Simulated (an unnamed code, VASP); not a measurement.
Rb2N3Cl in VASP and in the unnamed code

Contents of INCAR:

```
  ALGO = Normal
  EDIFF = 1E-6
  EDIFFG = -0.01
  ENCUT = 600
  GGA = PE
  IBRION = 2
  ISIF = 3
  ISMEAR = 0
  LASPH = T
  LCHARG = F
  LREAL = F
  LWAVE = F
  NELM = 100
  NSW = 100
  PREC = Accurate
  SIGMA = 0.1
```

The input KPOINTS:

```
k-points
0
Gamma
  9 9 8
```

Contents of POSCAR:

```
Rb2N3Cl
1.0
    6.1289280200      0.0000000000      0.0000000000
   -3.0644640100      5.3078073700      0.0000000000
    0.0000000000      0.0000000000      4.5267135300
Rb N Cl
2 3 1
Direct
    0.6666666700      0.3333333300      0.4961477200
    0.3333333300      0.6666666700      0.4961477200
    0.0000000000      0.5000000000      0.9950230700
    0.5000000000      0.0000000000      0.9950230700
    0.5000000000      0.5000000000      0.9950230700
    0.0000000000      0.0000000000      0.1926302600
```

Input for the unnamed code:

```yaml
crystal:
  lattice:
    - [6.12892802, 0.0, 0.0]
    - [-3.06446401, 5.30780737, 0.0]
    - [0.0, 0.0, 4.52671353]
  atoms:
    - { symbol: Rb, position: [0.66666667, 0.33333333, 0.49614772] }
    - { symbol: Rb, position: [0.33333333, 0.66666667, 0.49614772] }
    - { symbol: "N", position: [0.0, 0.5, 0.99502307] }
    - { symbol: "N", position: [0.5, 0.0, 0.99502307] }
    - { symbol: "N", position: [0.5, 0.5, 0.99502307] }
    - { symbol: Cl, position: [0.0, 0.0, 0.19263026] }
basis:
  ecutwfc: 420
kpoints:
  mp_grid: { grid: [9, 9, 8] }
hamiltonian:
  xc: pbe
scf:
  occupations: { method: gaussian, width: 0.1 }
output:
  forces: true
  stress: true
  eigenvalues: true
relax:
  adjacent_minimum: "off"
  f_tol: 0.01
  max_steps: 80
  cell: { stress_tol: 0.05 }
```

Change from the starting cell: species swapped into the NaSn2Pd3 type (P6mm, No. 183).

Alike in both runs: task relaxation of cell and atoms; functional PBE; k mesh 9 × 9 × 8; occupations gaussian, width 0.1 eV; no spin polarisation.

|  | VASP | unnamed code |
| --- | --- | --- |
| version | VASP 6.6.1 | unnamed code |
| potentials or method | VASP PAW PBE potentials, release 64 (Rb_sv, N, Cl) | scalar-relativistic, plane waves, PAW |
| plane-wave cutoff (eV) | 600 | 420 |
| valence electrons in the cell | 40 | 40 |

The unnamed code gave:

```
gap on the k mesh at the Fermi level, each at its own relaxed structure (eV)  : none
relaxed volume (Å³/atom)                                                      : 18.87
relaxed length of the cell vector where the two differ most in proportion (Å) : 5.106
```

Problem. Which values does VASP return?

Solution. gap on the k mesh at the Fermi level, each at its own relaxed structure (eV): none; relaxed volume (Å³/atom): 18.91; relaxed length of the cell vector where the two differ most in proportion (Å): 5.112.

A gap of «none» marks a metal or a gap that the smearing closes.

Noted on VASP's run: the volume moved by over 15 %.

Run times:

- unnamed code: 265 s of wall time on 1 thread of an Arm Neoverse V2, started by `dft run input.yaml --threads 1 --pin off --max-ram 2048MiB --backend cpu --events-out ev --progress --plain --runs-dir out`.

Each time is that of a single run on a shared host, so it is rough. The unnamed code's time covers its whole relaxation, of 12 steps. The unnamed code was a development build. These times show the scale of the cost.
